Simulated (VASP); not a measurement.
# Hg2Mo in VASP: a series of runs, part 2 of 2

VASP 6.6.1. Earlier steps stand in the parts before.

## Step 4: Single point, PBE, collinear spin

This run uses another cell than the first one.

INCAR

```
SYSTEM = Hg2Mo
PREC     = Accurate       ! precision mode
ENCUT    = 400            ! plane-wave cutoff, eV
EDIFF    = 1E-6           ! SCF threshold, eV
ISMEAR   = 0              ! smearing method
SIGMA    = 0.1            ! smearing width, eV
LREAL    = .False.        ! projectors in reciprocal space
LASPH    = .True.         ! aspherical terms in the spheres
NELM     = 200            ! most SCF steps
ALGO     = Normal         ! electronic algorithm
ISIF     = 2              ! what is computed and relaxed
LWAVE    = .False.        ! write WAVECAR
LCHARG   = .True.         ! write CHGCAR
ISPIN    = 2              ! spin polarisation
MAGMOM   = 0 0 1          ! initial moments
LORBIT   = 11             ! projections on sites
LMAXMIX  = 4              ! l up to which the mixer works
LDIPOL   = .True.       
IDIPOL   = 3            
DIPOL    = 0.5 0.5 0.287
GGA      = PE             ! functional
LELF     = .True.         ! ELF
LVHAR    = .True.       
LVACPOTAV= .True.       
NBANDS   = 30             ! bands
GGA_COMPAT= .False.      
NELMDL   = -8
```

KPOINTS

```
Automatic mesh
0
Gamma
  6 6 1
  0 0 0
```

POSCAR

```
Hg2Mo
1.0
    4.8667958547      0.0000000029      0.0000000000
   -2.4333979299      4.2147688437      0.0000000000
    0.0000000000      0.0000000000     25.6104412000
Hg Mo
2 1
Direct
    0.3333333333      0.6666666667      0.2841035388
    0.6666666667      0.3333333333      0.2841035388
    0.0000000000      0.0000000000      0.2926679666
```

Potentials or basis: VASP PAW PBE potentials, release 64 (Hg, Mo_sv).

The run is started by

```console
> cat potpaw_PBE.64/Hg/POTCAR potpaw_PBE.64/Mo_sv/POTCAR > POTCAR
> mpirun -np 1 vasp_std > vasp.out
```

OUTCAR:

```text
SYSTEM = Hg2Mo
   PREC = Accurate
   ENCUT = 400
   EDIFF = 1E-6
   ISMEAR = 0
   LREAL = .False.
   LASPH = .True.
   NELM = 200
   ISIF = 2
   ISPIN = 2
   LORBIT = 11
   GGA = PE
   NELMDL = -8

 ion  position               nearest neighbor table
   1  0.333  0.667  0.284-   2 2.81   2 2.81   2 2.81   3 2.82   3 2.82   3 2.82
   2  0.667  0.333  0.284-   1 2.81   1 2.81   1 2.81   3 2.82   3 2.82   3 2.82
   3  0.000  0.000  0.293-   1 2.82   2 2.82   1 2.82   2 2.82   2 2.82   1 2.82

  LATTYP: Found a hexagonal cell.
 ALAT       =     4.8667958547
 C/A-ratio  =     5.2622797349

  Lattice vectors:
[... 668 lines left out ...]
  energy-cutoff  :      400.00
  volume of cell :      525.33
      direct lattice vectors                 reciprocal lattice vectors
     4.866795855  0.000000003  0.000000000     0.205473998  0.118630468  0.000000000
    -2.433397930  4.214768844  0.000000000    -0.000000000  0.237260936  0.000000000
     0.000000000  0.000000000 25.610441200     0.000000000  0.000000000  0.039046574

 POSITION                                       TOTAL-FORCE (eV/Angst)
 -----------------------------------------------------------------------------------
     -0.00000      2.80985      7.27602         0.000000     -0.000000      0.053022
      2.43340      1.40492      7.27602         0.000000      0.000000      0.053022
      0.00000      0.00000      7.49536        -0.000000      0.000000     -0.106044
 -----------------------------------------------------------------------------------
    total drift:                                0.000000      0.000000      0.000199

  FREE ENERGIE OF THE ION-ELECTRON SYSTEM (eV)
  ---------------------------------------------------
  free  energy   TOTEN  =        -7.1845507204 eV

  energy  without entropy=       -7.1773909336  energy(sigma->0) =       -7.18097083

 vacuum level on the upper side and lower side of the slab         1.115         1.266

 total charge

# of ion       s       p       d       tot
------------------------------------------
    1        0.862   0.466   9.265  10.593
    2        0.862   0.466   9.265  10.593
    3        2.266   6.049   3.921  12.236
--------------------------------------------------
tot          3.991   6.981  22.452  33.423

 magnetization (x)

# of ion       s       p       d       tot
------------------------------------------
    1       -0.027  -0.027   0.045  -0.010
    2       -0.027  -0.027   0.045  -0.010
    3        0.073   0.010   2.608   2.691
--------------------------------------------------
tot          0.018  -0.045   2.698   2.671
```

OSZICAR:

```text
N       E                     dE             d eps       ncg     rms          rms(c)
DAV:   1     0.232568878349E+03    0.23257E+03   -0.14062E+04  1064   0.731E+02
DAV:   2     0.108481906617E+02   -0.22172E+03   -0.21427E+03  1044   0.206E+02
[... 30 lines left out ...]
DAV:  33    -0.718453950152E+01   -0.61998E-05   -0.66014E-08   656   0.700E-04    0.140E-04
DAV:  34    -0.718454509952E+01   -0.55980E-05   -0.33294E-08   694   0.393E-04    0.790E-05
DAV:  35    -0.718454758106E+01   -0.24815E-05   -0.74313E-09   654   0.258E-04    0.541E-05
DAV:  36    -0.718454900485E+01   -0.14238E-05   -0.38369E-09   600   0.194E-04    0.374E-05
DAV:  37    -0.718455001561E+01   -0.10108E-05   -0.29811E-09   612   0.154E-04    0.245E-05
DAV:  38    -0.718455072039E+01   -0.70478E-06   -0.94679E-10   640   0.112E-04
   1 F= -.71845507E+01 E0= -.71809708E+01  d E =-.715979E-02  mag=     3.1111
```

stdout:

```text
POSCAR found type information on POSCAR HgMo
 POSCAR found :  2 types and       3 ions
 scaLAPACK will be used
 LDA part: xc-table for (Slater+PW92), standard interpolation
 POSCAR, INCAR and KPOINTS ok, starting setup
 FFT: planning ... GRIDC
 FFT: planning ... GRID_SOFT
 FFT: planning ... GRID
 WAVECAR not read
 entering main loop
 -----------------------------------------------------------------------------
|                                                                             |
|           W    W    AA    RRRRR   N    N  II  N    N   GGGG   !!!           |
|           W    W   A  A   R    R  NN   N  II  NN   N  G    G  !!!           |
|           W    W  A    A  R    R  N N  N  II  N N  N  G       !!!           |
|           W WW W  AAAAAA  RRRRR   N  N N  II  N  N N  G  GGG   !            |
|           WW  WW  A    A  R   R   N   NN  II  N   NN  G    G                |
|           W    W  A    A  R    R  N    N  II  N    N   GGGG   !!!           |
|                                                                             |
|     Did not find any points to average over, which means that no vacuum     |
|     field-free region was found. Please increase the size of  your cell     |
|     in the dimension of the dipole correction to obtain accurate            |
|     workfunction values.                                                    |
|                                                                             |
 -----------------------------------------------------------------------------
```

Wall time 13 min (1 thread of Intel Xeon 8259CL, shared host); peak memory 0.59 GiB.

Results:

```yaml
Free_energy: -7.1846 eV
Largest_force: 0.106 eV/Å
Net_moment: 3.11 μB per cell
Site_moments: Hg -0.01; Mo +2.69 μB
Valence_electrons_inside_the_program's_atomic_spheres: Hg 10.59; Mo 12.24
```

Forces in eV/Å, atoms in the order of the input:
```
Hg   0.000  0.000  0.053
Hg   0.000  0.000  0.053
Mo   0.000  0.000 -0.106
```

Levels at points of the mesh, in eV from the Fermi level:
Spin up:
| k point | band 18 | band 19 | band 20 | band 21 | band 22 | band 23 | band 24 | band 25 |
| --- | --- | --- | --- | --- | --- | --- | --- | --- |
| (0.00, 0.00, 0.00) | -1.04 | -0.84 | -0.84 | -0.38 | 1.38 | 3.74 | 4.22 | 4.45 |
| (0.50, 0.00, 0.00) | -0.93 | -0.90 | -0.49 | -0.44 | 0.46 | 2.54 | 3.27 | 3.93 |
Spin down:
```
           k point  band 16  band 17  band 18  band 19  band 20  band 21
(0.00, 0.00, 0.00)    -1.29    -1.29    -0.25     1.34     1.36     1.36
(0.50, 0.00, 0.00)    -4.73     0.03     0.39     0.74     0.93     1.54
```

Caveat: spin-orbit coupling is left out, which moves the levels of the heavy elements.

## Step 5: Summary

```csv
spin,cell,gap on the mesh (eV),largest force (eV/Å)
off,"a = 4.783, b = 4.783, c = 15.000 Å, angles 90.0, 90.0, 120.0°, 3 atoms, atomic positions A",none,0.86
off,"a = 4.867, b = 4.867, c = 25.610 Å, angles 90.0, 90.0, 120.0°, 3 atoms, atomic positions B",none,0.03
collinear,"a = 4.867, b = 4.867, c = 25.610 Å, angles 90.0, 90.0, 120.0°, 3 atoms, atomic positions B",none,0.11
```

Alike in all rows: task single point; level PBE; potentials or basis VASP PAW PBE potentials, release 64 (Hg, Mo_sv); k mesh 6 × 6 × 1; cutoff (eV) 400; smearing gaussian 0.1 eV.

Caveats: spin-orbit coupling is left out, which moves the levels of the heavy elements.

Total energies depend on the potentials used, so only differences within one code and one set of settings carry meaning.
